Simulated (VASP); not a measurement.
# CsNi (P6_3/mmc) in VASP: single point with PBE

Aim: the single point of CsNi with PBE.

All numbers are computed with VASP 6.6.1; they aren't measurements. Logs are shortened: lines on timing, memory, paths and dates and some standing lists are left out, and cuts for length are marked.

## Step 1: The cell of the first run

Symmetry: P6_3/mmc, No. 194, hexagonal system. The conventional cell has a = 6.334 Å, b = 6.334 Å, c = 7.398 Å, α = 90.00°, β = 90.00°, γ = 120.00°. Within 4.8 Å of Cs (site symmetry -6m2) lie 5 Ni at 3.66 to 3.70 Å. Within 4.8 Å of Ni (site symmetry -6m2) lie 5 Cs at 3.66 to 3.70 Å.

## Step 2: Single point, PBE

INCAR

```
ALGO = All ; EDIFF = 1E-6
ENCUT = 540 ; GGA = PE
GGA_COMPAT = F ; ISEARCH = 1
ISIF = 2 ; ISMEAR = 0
KPAR = 4 ; LASPH = T
LCHARG = F ; LREAL = F
LWAVE = F ; NBANDS = 27
NELM = 300 ; PREC = Accurate
SIGMA = 0.1
```

KPOINTS

```
k-points
0
Gamma
  12 12 6
```

POSCAR

```
CsNi
1.0
    6.3342762632      0.0000000000      0.0000000000
   -3.1671381316      5.4856441586      0.0000000000
    0.0000000000      0.0000000000      7.3975996663
Cs Ni
2 2
Direct
    0.3333333333      0.6666666667      0.2500000000
    0.6666666667      0.3333333333      0.7500000000
    0.3333333333      0.6666666667      0.7500000000
    0.6666666667      0.3333333333      0.2500000000
```

Potentials or basis: VASP PAW PBE potentials, release 64 (Cs_sv, Ni).

Command:

```console
$ cat potpaw_PBE.64/Cs_sv/POTCAR potpaw_PBE.64/Ni/POTCAR > POTCAR
$ mpirun -np 4 vasp_std > vasp.out
```

OUTCAR:

```text
EDIFF = 1E-6
   ENCUT = 540
   GGA = PE
   ISIF = 2
   ISMEAR = 0
   LASPH = T
   LREAL = F
   NELM = 300
   PREC = Accurate

 ion  position               nearest neighbor table
   1  0.333  0.667  0.250-
   2  0.667  0.333  0.750-
   3  0.333  0.667  0.750-
   4  0.667  0.333  0.250-

  LATTYP: Found a hexagonal cell.
 ALAT       =     6.3342762632
 C/A-ratio  =     1.1678681761

  Lattice vectors:

 A1 = (   6.3342762632,   0.0000000000,   0.0000000000)
 A2 = (  -3.1671381316,   5.4856441586,   0.0000000000)
 A3 = (   0.0000000000,   0.0000000000,   7.3975996663)

Analysis of symmetry for initial positions (statically):
=====================================================================
 Subroutine PRICEL returns:
 Original cell was already a primitive cell.

 Routine SETGRP: Setting up the symmetry group for a
 hexagonal supercell.

 Subroutine GETGRP returns: Found 24 space group operations
 (whereof 12 operations were pure point group operations)
 out of a pool of 24 trial point group operations.

The static configuration has the point symmetry D_3d.
 The point group associated with its full space group is D_6h.

Analysis of symmetry for dynamics (positions and initial velocities):
=====================================================================
 Subroutine PRICEL returns:
 Original cell was already a primitive cell.

 Routine SETGRP: Setting up the symmetry group for a
 hexagonal supercell.

 Subroutine GETGRP returns: Found 24 space group operations
 (whereof 12 operations were pure point group operations)
 out of a pool of 24 trial point group operations.

The dynamic configuration has the point symmetry D_3d.
 The point group associated with its full space group is D_6h.

 Subroutine INISYM returns: Found 24 space group operations
 (whereof 12 operations are pure point group operations),
 and found     1 'primitive' translations

----------------------------------------------------------------------------------------

                                     Primitive cell

  volume of cell :     257.0487

  direct lattice vectors                    reciprocal lattice vectors
     6.334276263  0.000000000  0.000000000     0.157871232  0.091146999  0.000000000
    -3.167138132  5.485644159  0.000000000     0.000000000  0.182293997  0.000000000
     0.000000000  0.000000000  7.397599666     0.000000000  0.000000000  0.135178983

  length of vectors
     6.334276263  6.334276263  7.397599666     0.182293997  0.182293997  0.135178983

  position of ions in fractional coordinates (direct lattice)
     0.333333333  0.666666667  0.250000000
     0.666666667  0.333333333  0.750000000
     0.333333333  0.666666667  0.750000000
     0.666666667  0.333333333  0.250000000

  ion indices of the primitive-cell ions
   primitive index   ion index
                 1           1
                 2           2
                 3           3
                 4           4

----------------------------------------------------------------------------------------

 KPOINTS: k-points

Automatic generation of k-mesh.
 Grid dimensions read from file:
 generate k-points for:   12   12    6

 Generating k-lattice:

  Cartesian coordinates                     Fractional coordinates (reciprocal lattice)
     0.013155936  0.007595583  0.000000000     0.083333333  0.000000000  0.000000000
     0.000000000  0.015191166  0.000000000     0.000000000  0.083333333  0.000000000
     0.000000000  0.000000000  0.022529831     0.000000000  0.000000000  0.166666667

  Length of vectors
     0.015191166  0.015191166  0.022529831

  Shift w.r.t. Gamma in fractional coordinates (k-lattice)
     0.000000000  0.000000000  0.000000000

 Subroutine IBZKPT returns following result:
 ===========================================

 Found     76 irreducible k-points:

 Following reciprocal coordinates:
            Coordinates               Weight
  0.000000  0.000000  0.000000      1.000000
  0.083333  0.000000  0.000000      6.000000
  0.166667  0.000000  0.000000      6.000000
  0.250000  0.000000  0.000000      6.000000
  0.333333  0.000000  0.000000      6.000000
  0.416667  0.000000  0.000000      6.000000
[... 16 lines left out ...]
  0.250000  0.000000  0.166667     12.000000
  0.333333  0.000000  0.166667     12.000000
 [... further k-points ...]
   k-points           NKPTS =     76   k-points in BZ     NKDIM =     76   number of bands    NBANDS=     27
   number of dos      NEDOS =    301   number of ions     NIONS =      4
   total plane-waves  NPLWV = 129024
   dimension x,y,z NGX =    48 NGY =   48 NGZ =   56
   dimension x,y,z NGXF=    96 NGYF=   96 NGZF=  112
   ions per type =               2   2
   NGX,Y,Z   is equivalent  to a cutoff of  12.60, 12.60, 12.58 a.u.
   NGXF,Y,Z  is equivalent  to a cutoff of  25.20, 25.20, 25.17 a.u.
 SYSTEM =  unknown system
   PREC   = accura    normal or accurate (medium, high low for compatibility)
   ISTART =      0    job   : 0-new  1-cont  2-samecut
   ICHARG =      2    charge: 1-file 2-atom 10-const
   ISPIN  =      1    spin polarized calculation?
   LNONCOLLINEAR =      F non collinear calculations
   LSORBIT =      F    spin-orbit coupling
   LASPH  =      T    aspherical Exc in radial PAW
   ENCUT  =  540.0 eV  39.69 Ry    6.30 a.u.  12.00 12.00 14.02*2*pi/ulx,y,z
   NELM   =    300;   NELMIN=  2; NELMDL= -5     # of ELM steps
   EDIFF  = 0.1E-05   stopping-criterion for ELM
   LREAL  =      F    real-space projection
   EDIFFG = 0.1E-04   stopping-criterion for IOM
   NSW    =      0    number of steps for IOM
   IBRION =     -1    ionic relax: 0-MD 1-quasi-New 2-CG
   NFREE  =      0    steps in history (QN), initial steepest desc. (CG)
   ISIF   =      2    stress and relaxation
   ISYM   =      2    0-nonsym 1-usesym 2-fastsym
   POTIM  = 0.5000    time-step for ionic-motion
   TEBEG  =    0.0;   TEEND  =   0.0 temperature during run
   PSTRESS=    0.0 pullay stress
   NELECT =      38.0000    total number of electrons
   NUPDOWN=      -1.0000    fix difference up-down
   EMIN   =  10.00;   EMAX   =-10.00  energy-range for DOS
   EFERMI =   0.00;   METHOD = LEGACY
   ISMEAR =     0;   SIGMA  =   0.10  broadening in eV -4-tet -1-fermi 0-gaus
   EFERMI_NEDOS =   21; number of points for ismear=-14 and -15
   IALGO  =     58    algorithm
   IMIX   =      4    mixing-type and parameters
     AMIX     =   0.40;   BMIX     =  1.00
     AMIX_MAG =   1.60;   BMIX_MAG =  1.00
  volume/ion in A,a.u.               =      64.26       433.66
  Fermi-wavevector in a.u.,A,eV,Ry     =   0.865627  1.635798 10.194987  0.749310
  Thomas-Fermi vector in A             =   1.983898
   LORBIT       =      0    0 simple, 1 ext, 2 COOP (PROOUT), +10 PAW based schemes
   GGA     = PE    functional components
   LHFCALC =     F    Hartree Fock is set to
   AEXX    =    0.0000 exact exchange contribution
   IVDW    =     0    specifies the selected vdW correction
   LEPSILON=     F    determine dielectric tensor
   LRPA    =     F    only Hartree local field effects (RPA)
 non-spin polarized calculation
 Gauss-broadening in eV      SIGMA  =   0.10
  energy-cutoff  :      540.00
  volume of cell :      257.05
 maximum number of plane-waves:      7360
   NGX = 25   NGY = 25   NGZ = 29

 number of electron      37.9999997 magnetization

 Free energy of the ion-electron system (eV)
  ---------------------------------------------------
  ext. energy  EPLUGINS =         0.00000000
  ---------------------------------------------------
  free energy    TOTEN  =        -7.19265446 eV

  energy without entropy =       -6.96531869  energy(sigma->0) =       -7.07898657

 E-fermi :  -0.5946     XC(G=0):  -5.9229

 val. band max:       -0.6005072152   @ k =   0.3333   0.2500   0.5000
 cond. band min:      -0.5900589234   @ k =   0.3333   0.3333   0.5000
 fundamental gap:      0.0104482918
 Fermi energy:        -0.5946251699

 k-point     1 :       0.0000    0.0000    0.0000
  band No.  band energies     occupation
      1     -22.3675      2.00000
      2     -22.3543      2.00000
      3      -9.2905      2.00000
      4      -9.2376      2.00000
      5      -9.2376      2.00000
      6      -9.1715      2.00000
[... 19 lines left out ...]
     26       3.8434      0.00000
     27       3.8462      0.00000

 k-point     2 :       0.0833    0.0000    0.0000
  band No.  band energies     occupation
      1     -22.3672      2.00000
      2     -22.3544      2.00000
      3      -9.2878      2.00000
      4      -9.2393      2.00000
      5      -9.2390      2.00000
      6      -9.1745      2.00000
[... 19 lines left out ...]
     26       3.7387      0.00000
     27       3.9005      0.00000

 k-point     3 :       0.1667    0.0000    0.0000
  band No.  band energies     occupation
      1     -22.3665      2.00000
      2     -22.3549      2.00000
      3      -9.2798      2.00000
      4      -9.2439      2.00000
      5      -9.2425      2.00000
      6      -9.1827      2.00000
[... 19 lines left out ...]
     26       3.4863      0.00000
     27       3.6994      0.00000

 k-point     4 :       0.2500    0.0000    0.0000
  band No.  band energies     occupation
      1     -22.3655      2.00000
      2     -22.3557      2.00000
      3      -9.2675      2.00000
      4      -9.2502      2.00000
      5      -9.2472      2.00000
      6      -9.1938      2.00000
[... 19 lines left out ...]
     26       3.2288      0.00000
     27       3.5895      0.00000

 k-point     5 :       0.3333    0.0000    0.0000
  band No.  band energies     occupation
      1     -22.3643      2.00000
      2     -22.3566      2.00000
      3      -9.2565      2.00000
      4      -9.2525      2.00000
      5      -9.2516      2.00000
      6      -9.2047      2.00000
[... 19 lines left out ...]
     26       3.2356      0.00000
     27       3.4988      0.00000

 k-point     6 :       0.4167    0.0000    0.0000
  band No.  band energies     occupation
      1     -22.3631      2.00000
      2     -22.3576      2.00000
      3      -9.2612      2.00000
      4      -9.2547      2.00000
      5      -9.2379      2.00000
      6      -9.2126      2.00000
[... 444 lines left out ...]
      1     -22.3664      2.00000
      2     -22.3553      2.00000
      3      -9.2822      2.00000
      4      -9.2345      2.00000
      5      -9.2327      2.00000
      6      -9.1814      2.00000
[... 19 lines left out ...]
     26       3.6582      0.00000
     27       4.1131      0.00000

 k-point    22 :       0.1667    0.0000    0.1667
  band No.  band energies     occupation
      1     -22.3657      2.00000
      2     -22.3557      2.00000
      3      -9.2822      2.00000
      4      -9.2377      2.00000
      5      -9.2306      2.00000
      6      -9.1945      2.00000
[... 19 lines left out ...]
     26       3.3923      0.00000
     27       4.0353      0.00000

 k-point    23 :       0.2500    0.0000    0.1667
  band No.  band energies     occupation
      1     -22.3648      2.00000
      2     -22.3563      2.00000
      3      -9.2832      2.00000
      4      -9.2420      2.00000
      5      -9.2264      2.00000
      6      -9.2099      2.00000
[... 19 lines left out ...]
     26       3.1519      0.00000
     27       3.8730      0.00000

 k-point    24 :       0.3333    0.0000    0.1667
  band No.  band energies     occupation
      1     -22.3637      2.00000
      2     -22.3571      2.00000
      3      -9.2850      2.00000
      4      -9.2460      2.00000
      5      -9.2299      2.00000
      6      -9.2137      2.00000
[... 19 lines left out ...]
     26       2.9834      0.00000
     27       3.8880      0.00000

 [... further k-points ...]
[... 5 lines left out ...]
  --------------------------------------------------------------------------------------
  -------------------------------------------------------------------------------------
  Total        0.0314555      0.0314555     -0.0554765      0.0000000      0.0000000      0.0000000
  in kB        0.1960611      0.1960611     -0.3457833      0.0000000      0.0000000      0.0000000
  external PRESSURE =       0.0154463 kB  Pullay stress =       0.0000000 kB

 VOLUME and BASIS-vectors are now :
 -----------------------------------------------------------------------------
  energy-cutoff  :      540.00
  volume of cell :      257.05
      direct lattice vectors                 reciprocal lattice vectors
     6.334276263  0.000000000  0.000000000     0.157871232  0.091146999  0.000000000
    -3.167138132  5.485644159  0.000000000     0.000000000  0.182293997  0.000000000
     0.000000000  0.000000000  7.397599666     0.000000000  0.000000000  0.135178983

 POSITION                                       TOTAL-FORCE (eV/Angst)
 -----------------------------------------------------------------------------------
     -0.00000      3.65710      1.84940        -0.000000      0.000000      0.000000
      3.16714      1.82855      5.54820        -0.000000      0.000000      0.000000
     -0.00000      3.65710      5.54820         0.000000     -0.000000      0.000000
      3.16714      1.82855      1.84940        -0.000000      0.000000      0.000000
 -----------------------------------------------------------------------------------
    total drift:                                0.000000     -0.000000     -0.000000

  FREE ENERGIE OF THE ION-ELECTRON SYSTEM (eV)
  ---------------------------------------------------
  free  energy   TOTEN  =        -7.1926544613 eV

  energy  without entropy=       -6.9653159575  energy(sigma->0) =       -7.07898521
```

It took 2.2 min on 4 MPI ranks of Intel Xeon Platinum 8259CL at 2.50GHz (Skylake/Cascade Lake), shared host; peak memory 1.1 GiB.

Results:

```yaml
Free_energy: -7.1927 eV
Pressure: 0.0 GPa
Band_gap_on_the_k_mesh: zero (bands 19 and 20 overlap by 0.07 eV)
```

Levels at points of the mesh, in eV from the Fermi level:
```csv
k point,band 16,band 17,band 18,band 19,band 20,band 21,band 22,band 23,band 24,band 25
"(0.00, 0.00, 0.00)",-0.07,-0.07,-0.07,-0.06,-0.06,2.91,2.96,2.96,3.06,3.06
"(0.50, 0.00, 0.00)",-0.10,-0.08,-0.08,-0.08,-0.06,1.90,3.10,3.14,3.28,3.37
"(0.00, 0.00, 0.50)",-0.06,-0.06,-0.06,-0.06,-0.06,2.70,2.70,2.76,2.76,2.76
"(0.50, 0.00, 0.50)",-0.09,-0.09,-0.09,-0.03,-0.03,1.66,1.66,3.10,3.10,3.30
```

Caveat: spin-orbit coupling is left out, which moves the levels of the heavy elements. Spin polarisation is off, so any magnetic state and its effect on volume and gap are missing.
